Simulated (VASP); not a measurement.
Here is a VASP 6.6.1 calculation.

The input INCAR:

```
SYSTEM = LaH3
PREC     = Accurate       ! precision mode
ENCUT    = 500            ! plane-wave cutoff, eV
EDIFF    = 1E-6           ! SCF threshold, eV
ISMEAR   = -1             ! smearing method
SIGMA    = 0.1            ! smearing width, eV
LREAL    = .FALSE.        ! projectors in reciprocal space
LASPH    = .TRUE.         ! aspherical terms in the spheres
NELM     = 200            ! most SCF steps
ALGO     = Normal         ! electronic algorithm
ISIF     = 2              ! what is computed and relaxed
LWAVE    = .FALSE.        ! write WAVECAR
LCHARG   = .FALSE.        ! write CHGCAR
GGA      = PS             ! functional
NBANDS   = 15             ! bands
GGA_COMPAT= .FALSE.      
LMAXMIX  = 6              ! l up to which the mixer works
```

File KPOINTS:

```
regular mesh
0
G
  11 11 11
  0 0 0
```

POSCAR

```
LaH3
1.0
    0.0000000000      2.8422096000      2.7864800000
    2.8422096000      0.0000000000      2.7864800000
    2.8422096000      2.8422096000      0.0000000000
La H
1 3
Direct
    0.0000000000      0.0000000000      0.0000000000
    0.5000000000      0.5000000000      0.5000000000
    0.7500000000      0.7500000000      0.7500000000
    0.2500000000      0.2500000000      0.2500000000
```

Potentials or basis: VASP PAW PBE potentials, release 64 (La, H).

Launch:

```console
$ cat potpaw_PBE.64/La/POTCAR potpaw_PBE.64/H/POTCAR > POTCAR
$ mpirun -np 1 vasp_std > vasp.out
```

(1) Estimate the band gap on the k mesh.

(2) What does it give for the pressure?

## Answers

(1) zero (bands 7 and 8 overlap by 0.17 eV).

(2) -6.0 GPa.

Caveat: the cell stands under tension; the PAW data sets were made with another functional, which shifts forces and pressure a little; spin-orbit coupling is left out, which moves the levels of the heavy elements.

The PBEsol single point behind this (4 atoms in its input) took 2.1 min on one MPI rank of Intel Xeon 8481C. The host was shared with other jobs.
